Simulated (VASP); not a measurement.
# GdTlGa (P1) in VASP: single point with PBE+U

Aim: the single point of GdTlGa with PBE+U.

All numbers are computed with VASP 6.6.1; they aren't measurements. Logs are shortened: lines on timing, memory, paths and dates and some standing lists are left out, and cuts for length are marked.

**1. The cell of the first run**

The typed cell holds 6 atoms: a = 4.139 Å, b = 4.147 Å, c = 8.750 Å, α = 90.01°, β = 90.11°, γ = 89.88°.

**2. Single point, PBE+U, collinear spin, ferromagnetic start**

The input, INCAR:

```
SYSTEM = GdTlGa
  PREC = Accurate
  ENCUT = 520
  EDIFF = 1E-6
  ISMEAR = -1
  SIGMA = 0.1317
  LREAL = .False.
  LASPH = .True.
  NELM = 150
  ALGO = Normal
  ISIF = 2
  LWAVE = .False.
  LCHARG = .False.
  ISPIN = 2
  MAGMOM = 0 0 7 7 0 0
  LORBIT = 11
  LMAXMIX = 6
  LDAU = .True.
  LDAUTYPE = 1
  LDAUL = -1 3 -1
  LDAUU = 0 7.52 0
  LDAUJ = 0 0.61 0
  LDAUPRINT = 1
  GGA = PE
  NBANDS = 57
```

The input, KPOINTS:

```
Automatic mesh
0
Gamma
  4 4 2
  0 0 0.5
```

The input, POSCAR:

```
GdTlGa
1.0
    4.1390420000      0.0044480000     -0.0037930000
    0.0044480000      4.1467570000     -0.0004100000
   -0.0080260000     -0.0008670000      8.7502700000
Tl Gd Ga
2 2 2
Direct
    0.9993650000      0.9749950000      0.0286520000
    0.5173670000      0.4580910000      0.9938060000
    0.0894070000      0.5364890000      0.3028770000
    0.4517120000      0.8767980000      0.7218960000
    0.0193150000      0.5379020000      0.5878600000
    0.4847140000      0.9935850000      0.4023400000
```

Potentials or basis: VASP PAW PBE potentials, release 64 (Tl_d, Gd, Ga_d).

On the command line:

```sh
> cat potpaw_PBE.64/Tl_d/POTCAR potpaw_PBE.64/Gd/POTCAR potpaw_PBE.64/Ga_d/POTCAR > POTCAR
> mpirun -np 1 vasp_std > vasp.out
```

OUTCAR:

```text
SYSTEM = GdTlGa
   PREC = Accurate
   ENCUT = 520
   EDIFF = 1E-6
   ISMEAR = -1
   LREAL = .False.
   LASPH = .True.
   NELM = 150
   ISIF = 2
   ISPIN = 2
   LORBIT = 11
   GGA = PE

 ion  position               nearest neighbor table
   1  0.999  0.975  0.029-   2 2.84   2 2.95   2 2.95   3 3.03   2 3.04   4 3.30   3 3.36   4 3.53

   2  0.517  0.458  0.994-   1 2.84   1 2.95   1 2.95   4 2.96   1 3.04   3 3.25   4 3.40   3 3.61

   3  0.089  0.536  0.303-   5 2.51   6 2.65   6 2.91   1 3.03   2 3.25   1 3.36   2 3.61
   4  0.452  0.877  0.722-   5 2.56   6 2.84   2 2.96   5 2.98   1 3.30   2 3.40   1 3.53
   5  0.019  0.538  0.588-   3 2.51   4 2.56   4 2.98
   6  0.485  0.994  0.402-   3 2.65   4 2.84   3 2.91

  LATTYP: Found a triclinic cell.
 ALAT       =     4.1467594058
 B/A-ratio  =     2.9070677730
 C/A-ratio  =     0.9981399264
 COS(alpha) =     0.0001463047
 COS(beta)  =     0.0021473775
 COS(gamma) =     0.6878340534

  Lattice vectors:

 A1 = (   0.0044480000,   4.1467570000,  -0.0004100000)
 A2 = (   0.0008700000,   8.2926470000,   8.7494500000)
 A3 = (   4.1390420000,   0.0044480000,  -0.0037930000)

Analysis of symmetry for initial positions (statically):
=====================================================================
 Subroutine PRICEL returns:
 Original cell was already a primitive cell.

 Routine SETGRP: Setting up the symmetry group for a
 triclinic supercell.

 Subroutine GETGRP returns: Found  1 space group operations
 (whereof  1 operations were pure point group operations)
 out of a pool of  2 trial point group operations.

The static configuration has the point symmetry C_1 .

Analysis of symmetry for dynamics (positions and initial velocities):
=====================================================================
 Subroutine PRICEL returns:
 Original cell was already a primitive cell.

 Routine SETGRP: Setting up the symmetry group for a
 triclinic supercell.

 Subroutine GETGRP returns: Found  1 space group operations
 (whereof  1 operations were pure point group operations)
 out of a pool of  2 trial point group operations.

The dynamic configuration has the point symmetry C_1 .

Analysis of structural, dynamic, and magnetic symmetry:
=====================================================================
 Subroutine PRICEL returns:
 Original cell was already a primitive cell.

 Routine SETGRP: Setting up the symmetry group for a
 triclinic supercell.

 Subroutine GETGRP returns: Found  1 space group operations
 (whereof  1 operations were pure point group operations)
 out of a pool of  2 trial point group operations.

The overall configuration has the point symmetry C_1 .

 Subroutine INISYM returns: Found  1 space group operations
 (whereof  1 operations are pure point group operations),
 and found     1 'primitive' translations

[... 195 lines left out ...]
 -0.0009 -0.0003 -0.0000  0.0027  0.0002  0.0000  0.0003
 -0.0002  0.0001  0.0002  0.0002  0.0026 -0.0002  0.0003
  0.0006  0.0001  0.0005  0.0000 -0.0002  0.0021  0.0004
  0.0000 -0.0004  0.0001  0.0003  0.0003  0.0004  0.0015

 occupancies and eigenvectors

  o =  0.0007  v =  0.0000  0.0000  0.0000  0.0000  0.0000  0.0000  0.0000  0.6937 -0.0973  0.4489  0.2979 -0.0715 -0.4611  0.0364      0.0000  0.0000  0.0000  0.0000  0.0000  0.0000  0.0000  0.0000  0.0000  0.0000  0.0000  0.0000  0.0000  0.0000
  o =  0.0011  v =  0.0000  0.0000  0.0000  0.0000  0.0000  0.0000  0.0000 -0.1620  0.1954 -0.0003 -0.2020 -0.2157 -0.3140  0.8658      0.0000  0.0000  0.0000  0.0000  0.0000  0.0000  0.0000  0.0000  0.0000  0.0000  0.0000  0.0000  0.0000  0.0000
  o =  0.0023  v =  0.0000  0.0000  0.0000  0.0000  0.0000  0.0000  0.0000 -0.3607 -0.2406  0.4963 -0.5572 -0.1391 -0.3718 -0.3125      0.0000  0.0000  0.0000  0.0000  0.0000  0.0000  0.0000  0.0000  0.0000  0.0000  0.0000  0.0000  0.0000  0.0000
  o =  0.0025  v =  0.0000  0.0000  0.0000  0.0000  0.0000  0.0000  0.0000 -0.2183  0.2436  0.1156  0.3834 -0.8316  0.0953 -0.1789      0.0000  0.0000  0.0000  0.0000  0.0000  0.0000  0.0000  0.0000  0.0000  0.0000  0.0000  0.0000  0.0000  0.0000
  o =  0.0027  v =  0.0000  0.0000  0.0000  0.0000  0.0000  0.0000  0.0000 -0.2128  0.4309 -0.3604  0.1997  0.2073 -0.6878 -0.2884      0.0000  0.0000  0.0000  0.0000  0.0000  0.0000  0.0000  0.0000  0.0000  0.0000  0.0000  0.0000  0.0000  0.0000
  o =  0.0031  v =  0.0000  0.0000  0.0000  0.0000  0.0000  0.0000  0.0000  0.1960 -0.5772 -0.6267 -0.1518 -0.3935 -0.2347 -0.0519      0.0000  0.0000  0.0000  0.0000  0.0000  0.0000  0.0000  0.0000  0.0000  0.0000  0.0000  0.0000  0.0000  0.0000
  o =  0.0039  v =  0.0000  0.0000  0.0000  0.0000  0.0000  0.0000  0.0000  0.4807  0.5624 -0.1271 -0.5917 -0.1993  0.1150 -0.1830      0.0000  0.0000  0.0000  0.0000  0.0000  0.0000  0.0000  0.0000  0.0000  0.0000  0.0000  0.0000  0.0000  0.0000
  o =  0.9900  v =  0.1651  0.0480  0.6669 -0.6242  0.3073  0.1964  0.0552  0.0000  0.0000  0.0000  0.0000  0.0000  0.0000  0.0000      0.0000  0.0000  0.0000  0.0000  0.0000  0.0000  0.0000  0.0000  0.0000  0.0000  0.0000  0.0000  0.0000  0.0000
  o =  0.9903  v =  0.3488 -0.1097  0.2231  0.1493 -0.5717  0.1579  0.6652  0.0000  0.0000  0.0000  0.0000  0.0000  0.0000  0.0000      0.0000  0.0000  0.0000  0.0000  0.0000  0.0000  0.0000  0.0000  0.0000  0.0000  0.0000  0.0000  0.0000  0.0000
  o =  0.9904  v = -0.2226  0.0678 -0.5724 -0.6415 -0.2111  0.3499  0.1994  0.0000  0.0000  0.0000  0.0000  0.0000  0.0000  0.0000      0.0000  0.0000  0.0000  0.0000  0.0000  0.0000  0.0000  0.0000  0.0000  0.0000  0.0000  0.0000  0.0000  0.0000
  o =  0.9905  v = -0.1061 -0.2537 -0.1509  0.2810  0.6674  0.3759  0.4857  0.0000  0.0000  0.0000  0.0000  0.0000  0.0000  0.0000      0.0000  0.0000  0.0000  0.0000  0.0000  0.0000  0.0000  0.0000  0.0000  0.0000  0.0000  0.0000  0.0000  0.0000
  o =  0.9906  v = -0.6175  0.2384  0.1743 -0.0759  0.0267 -0.5474  0.4747  0.0000  0.0000  0.0000  0.0000  0.0000  0.0000  0.0000      0.0000  0.0000  0.0000  0.0000  0.0000  0.0000  0.0000  0.0000  0.0000  0.0000  0.0000  0.0000  0.0000  0.0000
  o =  0.9907  v = -0.6115 -0.5083  0.3208  0.0894 -0.2903  0.3502 -0.2234  0.0000  0.0000  0.0000  0.0000  0.0000  0.0000  0.0000      0.0000  0.0000  0.0000  0.0000  0.0000  0.0000  0.0000  0.0000  0.0000  0.0000  0.0000  0.0000  0.0000  0.0000
  o =  0.9907  v =  0.1871 -0.7755 -0.1476 -0.2897  0.0616 -0.5004  0.0602  0.0000  0.0000  0.0000  0.0000  0.0000  0.0000  0.0000      0.0000  0.0000  0.0000  0.0000  0.0000  0.0000  0.0000  0.0000  0.0000  0.0000  0.0000  0.0000  0.0000  0.0000

 number of electron      88.0000007 magnetization      15.0923804

 Free energy of the ion-electron system (eV)
  ---------------------------------------------------
  ext. energy  EPLUGINS =         0.00000000
  ---------------------------------------------------
  free energy    TOTEN  =       -31.50909211 eV

  energy without entropy =      -31.23259236  energy(sigma->0) =      -31.37084223

 E-fermi :   5.2377     XC(G=0): -10.5536

 val. band max:        5.2325483026   @ k =  -0.2500   0.0000   0.2500
 cond. band min:       5.2411919838   @ k =   0.0000   0.0000   0.2500
 fundamental gap:      0.0086436812
 Fermi energy:         5.2376991508

 spin component 1

 k-point     1 :       0.0000    0.0000    0.2500
  band No.  band energies     occupation
      1     -40.2760      1.00000
      2     -40.0219      1.00000
      3     -17.7705      1.00000
      4     -17.6739      1.00000
      5     -17.6309      1.00000
      6     -17.5848      1.00000
[... 933 lines left out ...]
     55       6.0800      0.00167
     56       6.9819      0.00000
 Fermi energy:         5.2376991508

 spin component 2

 k-point     1 :       0.0000    0.0000    0.2500
  band No.  band energies     occupation
      1     -37.0431      1.00000
      2     -36.7849      1.00000
      3     -15.5122      1.00000
      4     -15.3734      1.00000
      5     -15.3608      1.00000
      6     -15.2808      1.00000
[... 933 lines left out ...]
     55       9.1510      0.00000
     56       9.2104      0.00000
 [bands above 56 left out]

------------------------ aborting loop because EDIFF is reached ----------------------------------------

  FORCE on cell =-STRESS in cart. coord.  units (eV):
  Direction    XX          YY          ZZ          XY          YZ          ZX
  --------------------------------------------------------------------------------------
  -------------------------------------------------------------------------------------
  Total        7.8756251      9.2348753     12.4541687      2.3827832     -0.2246165      1.5904774
  in kB       84.0168918     98.5173258    132.8606349     25.4194478     -2.3962007     16.9671575
  external PRESSURE =     105.1316175 kB  Pullay stress =       0.0000000 kB

 VOLUME and BASIS-vectors are now :
 -----------------------------------------------------------------------------
  energy-cutoff  :      520.00
  volume of cell :      150.19
      direct lattice vectors                 reciprocal lattice vectors
     4.139042000  0.004448000 -0.003793000     0.241602282 -0.000259132  0.000221579
     0.004448000  4.146757000 -0.000410000    -0.000259132  0.241152583  0.000023656
    -0.008026000 -0.000867000  8.750270000     0.000104716  0.000011187  0.114282285

 POSITION                                       TOTAL-FORCE (eV/Angst)
 -----------------------------------------------------------------------------------
      4.14052      4.04749      0.24652         0.024538      0.064180     -0.130043
      2.13547      1.90103      8.69392        -0.029376     -0.246026      0.283542
      0.37001      2.22482      2.64970        -0.996269     -1.288729     -2.080663
      1.86776      3.63725      6.31471         1.389784      2.074187      0.270659
      0.07762      2.23013      5.14364        -1.900632     -1.683121      1.680835
      2.00744      4.12196      3.51834         1.511954      1.079508     -0.024329
 -----------------------------------------------------------------------------------
    total drift:                                0.000154      0.001525      0.001890

  FREE ENERGIE OF THE ION-ELECTRON SYSTEM (eV)
  ---------------------------------------------------
  free  energy   TOTEN  =       -31.5090921113 eV

  energy  without entropy=      -31.2325923580  energy(sigma->0) =      -31.37084223

 total charge

# of ion       s       p       d       f       tot
--------------------------------------------------
    1        1.121   0.626   9.635   0.000  11.382
    2        1.121   0.647   9.631   0.000  11.399
    3        2.049   5.593   0.720   6.943  15.304
    4        2.047   5.592   0.667   6.944  15.250
    5        1.089   0.719   9.937   0.000  11.745
    6        1.055   0.661   9.930   0.000  11.646
--------------------------------------------------
tot          8.482  13.838  40.521  13.886  76.726

 magnetization (x)

# of ion       s       p       d       f       tot
--------------------------------------------------
    1       -0.010   0.022   0.004   0.000   0.017
    2       -0.011   0.030   0.004   0.000   0.023
    3        0.001  -0.078   0.188   6.908   7.020
    4        0.001  -0.080   0.174   6.912   7.007
    5       -0.011   0.066   0.005   0.000   0.060
    6       -0.014   0.037   0.004   0.000   0.028
--------------------------------------------------
tot         -0.043  -0.001   0.379  13.820  14.154
```

Wall time 11 min (1 thread of Intel Xeon Platinum 8259CL at 2.50GHz (Skylake/Cascade Lake), shared host); peak memory 0.45 GiB.

What came out:

| Property | Result |
| --- | --- |
| Free energy | -31.5091 eV |
| Pressure | 10.5 GPa |
| Largest force | 3.045 eV/Å |
| Net moment | 15.09 μB per cell |
| Site moments | Tl +0.02; Gd +7.02, +7.01; Ga +0.06, +0.03 μB |
| Valence electrons inside the program's atomic spheres | Tl 11.38, 11.40; Gd 15.30, 15.25; Ga 11.74, 11.65 |

Forces in eV/Å, atoms in the order of the input:
```
Tl   0.025  0.064 -0.130
Tl  -0.029 -0.246  0.284
Gd  -0.996 -1.289 -2.081
Gd   1.390  2.074  0.271
Ga  -1.901 -1.683  1.681
Ga   1.512  1.080 -0.024
```

Stress tensor (GPa, compression positive):
```
 8.40  2.54  1.70
 2.54  9.85 -0.24
 1.70 -0.24 13.29
```

Eigenvalues of the final occupation matrices:
```csv
site,spin,trace,eigenvalues
site 3 f,1,6.93,0.99 0.99 0.99 0.99 0.99 0.99 0.99
site 3 f,2,0.02,0.00 0.00 0.00 0.00 0.00 0.00 0.00
site 4 f,1,6.93,0.99 0.99 0.99 0.99 0.99 0.99 0.99
site 4 f,2,0.02,0.00 0.00 0.00 0.00 0.00 0.00 0.00
```

Caveat: the k points lie up to 0.38 Å⁻¹ apart; spin-orbit coupling is left out, which moves the levels of the heavy elements; forces of over 1 eV/Å act on the atoms, so gaps and moduli don't describe the material at rest. The state reached can hang on the start; a lower one may exist.
